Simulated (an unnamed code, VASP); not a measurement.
Two plane-wave programs on BaTe

The input INCAR:

```
PREC = Accurate
ENCUT = 520
EDIFF = 1E-8
ISMEAR = -1
SIGMA = 0.05
LREAL = False
LASPH = True
NELM = 60
ALGO = Normal
ISIF = 2
LWAVE = False
LCHARG = False
GGA = PS
LEFG = True
NBANDS = 15
```

KPOINTS

```
regular mesh
0
Gamma
  10 10 10
```

POSCAR

```
BaTe
1.0
    0.0000000000      3.4768797245      3.4768797245
    3.4768797245      0.0000000000      3.4768797245
    3.4768797245      3.4768797245      0.0000000000
Ba Te
1 1
Direct
    0.0000000000      0.0000000000      0.0000000000
    0.5000000000      0.5000000000      0.5000000000
```

Input for the unnamed code:

```yaml
crystal:
  lattice:
    - [0.0, 3.4768797245, 3.4768797245]
    - [3.4768797245, 0.0, 3.4768797245]
    - [3.4768797245, 3.4768797245, 0.0]
  atoms:
    - { symbol: Ba, position: [0.0, 0.0, 0.0] }
    - { symbol: Te, position: [0.5, 0.5, 0.5] }
kpoints:
  mp_grid: { grid: [10, 10, 10] }
scf:
  occupations: { method: fermi_dirac, width: 0.05 }
hamiltonian:
  xc: pbesol
  pseudopotentials: { kind: paw }
output:
  forces: true
  stress: true
  eigenvalues: true
  efg: { contact_densities: true }
```

Change from the starting cell: volume scaled by 1.06, PAW files.

Alike in both runs: task electric field gradients; functional PBEsol; k mesh 10 × 10 × 10; occupations fermi-dirac, width 0.05 eV; no spin polarisation.

```csv
,VASP,unnamed code
version,VASP 6.6.1,unnamed code
potentials or method,"VASP PAW PBE potentials, release 64 (Ba_sv, Te)","PAW with the unnamed code's default frozen-core files, scalar-relativistic"
plane-wave cutoff (eV),520,420
valence electrons in the cell,16,26
```

```csv
,VASP,unnamed code,unnamed code less VASP
pressure (GPa),0.2,-0.2,-0.38
```

VASP's potentials were made for PBE, not for PBEsol. VASP's potentials hold 16 valence electrons a cell and the unnamed code's 26, so a difference there can come from the potentials and not from the codes.

Spin-orbit coupling is off throughout.

Time and hardware:

- unnamed code: 4.9 s of wall time on 1 thread of an Intel Xeon Platinum 8488C (Sapphire Rapids), started by `dft run input.yaml --threads 1 --pin off --max-ram 3072MiB --backend cpu --events-out ev --progress --plain --runs-dir out`.

Each run was timed once on a shared host, so it is rough. A run may also have computed things that aren't shown. The unnamed code was a development build.
